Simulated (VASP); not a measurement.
# Si5C3 (F-43m) in VASP: single point with PBE

Aim: the single point of Si5C3 with PBE.

All numbers are computed with VASP 6.6.1; they aren't measurements. Logs are shortened: lines on timing, memory, paths and dates and some standing lists are left out, and cuts for length are marked.

## Step 1: The cell of the first run

Symmetry: F-43m, No. 216, cubic system. The conventional cell has a = 9.168 Å, b = 9.168 Å, c = 9.168 Å, α = 90.00°, β = 90.00°, γ = 90.00°. Si (site symmetry 3m) has 1 C at 1.79 Å and 1 Si at 2.18 Å within 2.4 Å. Within 2.9 Å of Si (site symmetry -43m) lie 4 Si at 2.18 Å. Within 2.4 Å of C (site symmetry -43m) lie 4 Si at 1.79 Å. Within 5.0 Å of C (site symmetry -43m) lie 16 Si at 3.84 to 3.97 Å and 10 C at 3.97 to 4.58 Å. C (site symmetry -43m) has 18 Si at 3.77 to 4.58 Å and 8 C at 3.97 Å within 5.0 Å.

The cell was generated, and may not be a known phase.

## Step 2: Single point, PBE

Input file INCAR:

```
PREC     = Accurate       # precision mode
ENCUT    = 600            # plane-wave cutoff, eV
EDIFF    = 1E-6           # SCF threshold, eV
ISMEAR   = 0              # smearing method
SIGMA    = 0.2            # smearing width, eV
LREAL    = F              # projectors in reciprocal space
LASPH    = T              # aspherical terms in the spheres
NELM     = 120            # most SCF steps
ALGO     = Normal         # electronic algorithm
ISIF     = 2              # what is computed and relaxed
LWAVE    = F              # write WAVECAR
LCHARG   = F              # write CHGCAR
GGA      = PE             # functional
NBANDS   = 26             # bands
GGA_COMPAT= F
```

Input file KPOINTS:

```
regular mesh
0
Gamma
  4 4 4
```

Input file POSCAR:

```
Si5C3
1.0
    0.0000000000      4.5838883877      4.5838883877
    4.5838883877      0.0000000000      4.5838883877
    4.5838883877      4.5838883877      0.0000000000
Si C
5 3
Direct
    0.8871007034      0.8871007034      0.8871007034
    0.8871007034      0.8871007034      0.3386978897
    0.8871007034      0.3386978897      0.8871007034
    0.3386978897      0.8871007034      0.8871007034
    0.7500000000      0.7500000000      0.7500000000
    0.0000000000      0.0000000000      0.0000000000
    0.5000000000      0.5000000000      0.5000000000
    0.2500000000      0.2500000000      0.2500000000
```

Potentials or basis: VASP PAW PBE potentials, release 64 (Si, C).

Started as:

```
cat potpaw_PBE.64/Si/POTCAR potpaw_PBE.64/C/POTCAR > POTCAR
mpirun -np 1 vasp_std > vasp.out
```

OUTCAR:

```text
PREC = Accurate
   ENCUT = 600
   EDIFF = 1E-6
   ISMEAR = 0
   LREAL = F
   LASPH = T
   NELM = 120
   ISIF = 2
   GGA = PE

 ion  position               nearest neighbor table
   1  0.887  0.887  0.887-   6 1.79   5 2.18   4 2.93   2 2.93   3 2.93
   2  0.887  0.887  0.339-   6 1.79   5 2.18   4 2.93   1 2.93   3 2.93
   3  0.887  0.339  0.887-   6 1.79   5 2.18   4 2.93   1 2.93   2 2.93
   4  0.339  0.887  0.887-   6 1.79   5 2.18   3 2.93   1 2.93   2 2.93
   5  0.750  0.750  0.750-   1 2.18   2 2.18   3 2.18   4 2.18
   6  0.000  0.000  0.000-   2 1.79   3 1.79   4 1.79   1 1.79
   7  0.500  0.500  0.500-
   8  0.250  0.250  0.250-

  LATTYP: Found a face centered cubic cell.
 ALAT       =     9.1677767754

  Lattice vectors:

 A1 = (   0.0000000000,   4.5838883877,   4.5838883877)
 A2 = (   4.5838883877,   0.0000000000,   4.5838883877)
 A3 = (   4.5838883877,   4.5838883877,   0.0000000000)

Analysis of symmetry for initial positions (statically):
=====================================================================
 Subroutine PRICEL returns:
 Original cell was already a primitive cell.

 Routine SETGRP: Setting up the symmetry group for a
 face centered cubic supercell.

 Subroutine GETGRP returns: Found 24 space group operations
 (whereof 24 operations were pure point group operations)
 out of a pool of 48 trial point group operations.

The static configuration has the point symmetry T_d .

Analysis of symmetry for dynamics (positions and initial velocities):
=====================================================================
 Subroutine PRICEL returns:
 Original cell was already a primitive cell.

 Routine SETGRP: Setting up the symmetry group for a
 face centered cubic supercell.

 Subroutine GETGRP returns: Found 24 space group operations
 (whereof 24 operations were pure point group operations)
 out of a pool of 48 trial point group operations.

The dynamic configuration has the point symmetry T_d .

 Subroutine INISYM returns: Found 24 space group operations
 (whereof 24 operations are pure point group operations),
 and found     1 'primitive' translations

----------------------------------------------------------------------------------------

                                     Primitive cell

  volume of cell :     192.6336

  direct lattice vectors                    reciprocal lattice vectors
     0.000000000  4.583888388  4.583888388    -0.109077699  0.109077699  0.109077699
     4.583888388  0.000000000  4.583888388     0.109077699 -0.109077699  0.109077699
     4.583888388  4.583888388  0.000000000     0.109077699  0.109077699 -0.109077699

  length of vectors
     6.482597126  6.482597126  6.482597126     0.188928117  0.188928117  0.188928117

  position of ions in fractional coordinates (direct lattice)
     0.887100703  0.887100703  0.887100703
     0.887100703  0.887100703  0.338697890
     0.887100703  0.338697890  0.887100703
     0.338697890  0.887100703  0.887100703
     0.750000000  0.750000000  0.750000000
     0.000000000  0.000000000  0.000000000
     0.500000000  0.500000000  0.500000000
     0.250000000  0.250000000  0.250000000

  ion indices of the primitive-cell ions
   primitive index   ion index
                 1           1
                 2           2
                 3           3
                 4           4
                 5           5
                 6           6
                 7           7
                 8           8

----------------------------------------------------------------------------------------

 KPOINTS: regular mesh

Automatic generation of k-mesh.
 Grid dimensions read from file:
 generate k-points for:    4    4    4

 Generating k-lattice:

  Cartesian coordinates                     Fractional coordinates (reciprocal lattice)
    -0.027269425  0.027269425  0.027269425     0.250000000  0.000000000  0.000000000
     0.027269425 -0.027269425  0.027269425     0.000000000  0.250000000  0.000000000
     0.027269425  0.027269425 -0.027269425     0.000000000  0.000000000  0.250000000

  Length of vectors
     0.047232029  0.047232029  0.047232029

  Shift w.r.t. Gamma in fractional coordinates (k-lattice)
     0.000000000  0.000000000  0.000000000

 Subroutine IBZKPT returns following result:
 ===========================================

 Found      8 irreducible k-points:

 Following reciprocal coordinates:
            Coordinates               Weight
  0.000000  0.000000  0.000000      1.000000
  0.250000  0.000000  0.000000      8.000000
  0.500000  0.000000  0.000000      4.000000
  0.250000  0.250000  0.000000      6.000000
  0.500000  0.250000  0.000000     24.000000
 -0.250000  0.250000  0.000000     12.000000
  0.500000  0.500000  0.000000      3.000000
 -0.250000  0.500000  0.250000      6.000000
   k-points           NKPTS =      8   k-points in BZ     NKDIM =      8   number of bands    NBANDS=     26
   number of dos      NEDOS =    301   number of ions     NIONS =      8
   total plane-waves  NPLWV = 157464
   dimension x,y,z NGX =    54 NGY =   54 NGZ =   54
   dimension x,y,z NGXF=   108 NGYF=  108 NGZF=  108
   ions per type =               5   3
   NGX,Y,Z   is equivalent  to a cutoff of  13.85, 13.85, 13.85 a.u.
   NGXF,Y,Z  is equivalent  to a cutoff of  27.70, 27.70, 27.70 a.u.
 SYSTEM =  unknown system
   PREC   = accura    normal or accurate (medium, high low for compatibility)
   ISTART =      0    job   : 0-new  1-cont  2-samecut
   ICHARG =      2    charge: 1-file 2-atom 10-const
   ISPIN  =      1    spin polarized calculation?
   LNONCOLLINEAR =      F non collinear calculations
   LSORBIT =      F    spin-orbit coupling
   LASPH  =      T    aspherical Exc in radial PAW
   ENCUT  =  600.0 eV  44.10 Ry    6.64 a.u.  12.95 12.95 12.95*2*pi/ulx,y,z
   NELM   =    120;   NELMIN=  2; NELMDL= -5     # of ELM steps
   EDIFF  = 0.1E-05   stopping-criterion for ELM
   LREAL  =      F    real-space projection
[... 7 lines left out ...]
   TEBEG  =    0.0;   TEEND  =   0.0 temperature during run
   PSTRESS=    0.0 pullay stress
   NELECT =      32.0000    total number of electrons
   NUPDOWN=      -1.0000    fix difference up-down
   EMIN   =  10.00;   EMAX   =-10.00  energy-range for DOS
   EFERMI =   0.00;   METHOD = LEGACY
   ISMEAR =     0;   SIGMA  =   0.20  broadening in eV -4-tet -1-fermi 0-gaus
   EFERMI_NEDOS =   21; number of points for ismear=-14 and -15
   IALGO  =     38    algorithm
   IMIX   =      4    mixing-type and parameters
     AMIX     =   0.40;   BMIX     =  1.00
     AMIX_MAG =   1.60;   BMIX_MAG =  1.00
  volume/ion in A,a.u.               =      24.08       162.49
  Fermi-wavevector in a.u.,A,eV,Ry     =   0.899941  1.700642 11.019279  0.809894
  Thomas-Fermi vector in A             =   2.022837
   LORBIT       =      0    0 simple, 1 ext, 2 COOP (PROOUT), +10 PAW based schemes
   GGA     = PE    functional components
   LHFCALC =     F    Hartree Fock is set to
   AEXX    =    0.0000 exact exchange contribution
   IVDW    =     0    specifies the selected vdW correction
   LEPSILON=     F    determine dielectric tensor
   LRPA    =     F    only Hartree local field effects (RPA)
 non-spin polarized calculation
 Gauss-broadening in eV      SIGMA  =   0.20
  energy-cutoff  :      600.00
  volume of cell :      192.63
 maximum number of plane-waves:      6476
 NGX is ok and might be reduce to    54

 number of electron      32.0000000 magnetization

 Free energy of the ion-electron system (eV)
  ---------------------------------------------------
  ext. energy  EPLUGINS =         0.00000000
  ---------------------------------------------------
  free energy    TOTEN  =       -30.32442607 eV

  energy without entropy =      -30.21214686  energy(sigma->0) =      -30.26828646

 E-fermi :   2.0368     XC(G=0):  -8.1742

 val. band max:        2.0349176915   @ k =   0.5000   0.5000   0.0000
 cond. band min:       2.0406373602   @ k =  -0.2500   0.5000   0.2500
 fundamental gap:      0.0057196687
 Fermi energy:         2.0367551569

 k-point     1 :       0.0000    0.0000    0.0000
  band No.  band energies     occupation
      1     -13.1020      2.00000
      2      -8.6295      2.00000
      3      -6.5265      2.00000
      4      -6.5265      2.00000
      5      -6.5265      2.00000
      6      -6.3680      2.00000
[... 18 lines left out ...]
     25       5.1595      0.00000
     26       5.4485      0.00000

 k-point     2 :       0.2500    0.0000    0.0000
  band No.  band energies     occupation
      1     -13.0773      2.00000
      2      -8.8310      2.00000
      3      -6.5611      2.00000
      4      -6.5611      2.00000
      5      -6.4720      2.00000
      6      -6.1642      2.00000
[... 18 lines left out ...]
     25       5.0735      0.00000
     26       5.5458      0.00000

 k-point     3 :       0.5000    0.0000    0.0000
  band No.  band energies     occupation
      1     -13.0518      2.00000
      2      -8.9993      2.00000
      3      -6.5941      2.00000
      4      -6.5941      2.00000
      5      -6.5293      2.00000
      6      -6.1733      2.00000
[... 18 lines left out ...]
     25       4.8320      0.00000
     26       5.5296      0.00000

 k-point     4 :       0.2500    0.2500    0.0000
  band No.  band energies     occupation
      1     -13.0690      2.00000
      2      -8.8872      2.00000
      3      -6.6039      2.00000
      4      -6.6039      2.00000
      5      -6.4026      2.00000
      6      -6.1484      2.00000
[... 18 lines left out ...]
     25       4.5669      0.00000
     26       4.5669      0.00000

 k-point     5 :       0.5000    0.2500    0.0000
  band No.  band energies     occupation
      1     -13.0434      2.00000
      2      -9.0428      2.00000
      3      -6.8008      2.00000
      4      -6.6357      2.00000
      5      -6.3205      2.00000
      6      -6.0914      2.00000
[... 18 lines left out ...]
     25       4.5682      0.00000
     26       4.8510      0.00000

 k-point     6 :      -0.2500    0.2500    0.0000
  band No.  band energies     occupation
      1     -13.0520      2.00000
      2      -8.9934      2.00000
      3      -6.8161      2.00000
      4      -6.5946      2.00000
      5      -6.2726      2.00000
      6      -6.0685      2.00000
[... 18 lines left out ...]
     25       4.7565      0.00000
     26       5.0293      0.00000

 k-point     7 :       0.5000    0.5000    0.0000
  band No.  band energies     occupation
      1     -13.0349      2.00000
      2      -9.0912      2.00000
      3      -6.6754      2.00000
      4      -6.6754      2.00000
      5      -6.3944      2.00000
      6      -6.2389      2.00000
[... 18 lines left out ...]
     25       4.3663      0.00000
     26       4.3663      0.00000

 k-point     8 :      -0.2500    0.5000    0.2500
  band No.  band energies     occupation
      1     -13.0348      2.00000
      2      -9.0874      2.00000
      3      -6.7997      2.00000
      4      -6.7730      2.00000
      5      -6.2587      2.00000
      6      -6.0263      2.00000
[... 18 lines left out ...]
     25       4.5631      0.00000
     26       5.1588      0.00000

------------------------ aborting loop because EDIFF is reached ----------------------------------------

  FORCE on cell =-STRESS in cart. coord.  units (eV):
  Direction    XX          YY          ZZ          XY          YZ          ZX
  --------------------------------------------------------------------------------------
  -------------------------------------------------------------------------------------
  Total        0.0778922      0.0778922      0.0778922      0.0000000     -0.0000000      0.0000000
  in kB        0.6478468      0.6478468      0.6478468      0.0000000     -0.0000000      0.0000000
  external PRESSURE =       0.6478468 kB  Pullay stress =       0.0000000 kB

 VOLUME and BASIS-vectors are now :
 -----------------------------------------------------------------------------
  energy-cutoff  :      600.00
  volume of cell :      192.63
      direct lattice vectors                 reciprocal lattice vectors
     0.000000000  4.583888388  4.583888388    -0.109077699  0.109077699  0.109077699
     4.583888388  0.000000000  4.583888388     0.109077699 -0.109077699  0.109077699
     4.583888388  4.583888388  0.000000000     0.109077699  0.109077699 -0.109077699

 POSITION                                       TOTAL-FORCE (eV/Angst)
 -----------------------------------------------------------------------------------
      8.13274      8.13274      8.13274         0.000886      0.000886      0.000886
      5.61892      5.61892      8.13274        -0.000886     -0.000886      0.000886
      5.61892      8.13274      5.61892        -0.000886      0.000886     -0.000886
      8.13274      5.61892      5.61892         0.000886     -0.000886     -0.000886
      6.87583      6.87583      6.87583         0.000000      0.000000      0.000000
      0.00000      0.00000      0.00000         0.000000      0.000000      0.000000
      4.58389      4.58389      4.58389         0.000000      0.000000      0.000000
      2.29194      2.29194      2.29194         0.000000      0.000000      0.000000
 -----------------------------------------------------------------------------------
    total drift:                                0.000000      0.000000      0.000000

  FREE ENERGIE OF THE ION-ELECTRON SYSTEM (eV)
  ---------------------------------------------------
  free  energy   TOTEN  =       -30.3244260661 eV

  energy  without entropy=      -30.2121468610  energy(sigma->0) =      -30.26828646
```

Wall time 90 s (1 thread of Intel Xeon 8481C, shared host); peak memory 0.39 GiB.

What came out:

```
Free energy            : -30.3244 eV
Pressure               : 0.1 GPa
Band gap on the k mesh : zero (bands 16 and 17 overlap by 0.27 eV)
```

Levels at points of the mesh, in eV from the Fermi level:
```csv
k point,band 14,band 15,band 16,band 17,band 18,band 19
"(0.00, 0.00, 0.00)",-0.64,-0.64,-0.64,-0.27,-0.27,-0.27
"(0.50, 0.00, 0.00)",-0.59,-0.57,-0.57,0.47,0.69,0.69
"(0.50, 0.50, 0.00)",-0.74,-0.10,-0.08,0.00,0.39,0.39
```

Caveat: semilocal functionals underestimate gaps, and a narrow one can read as zero.
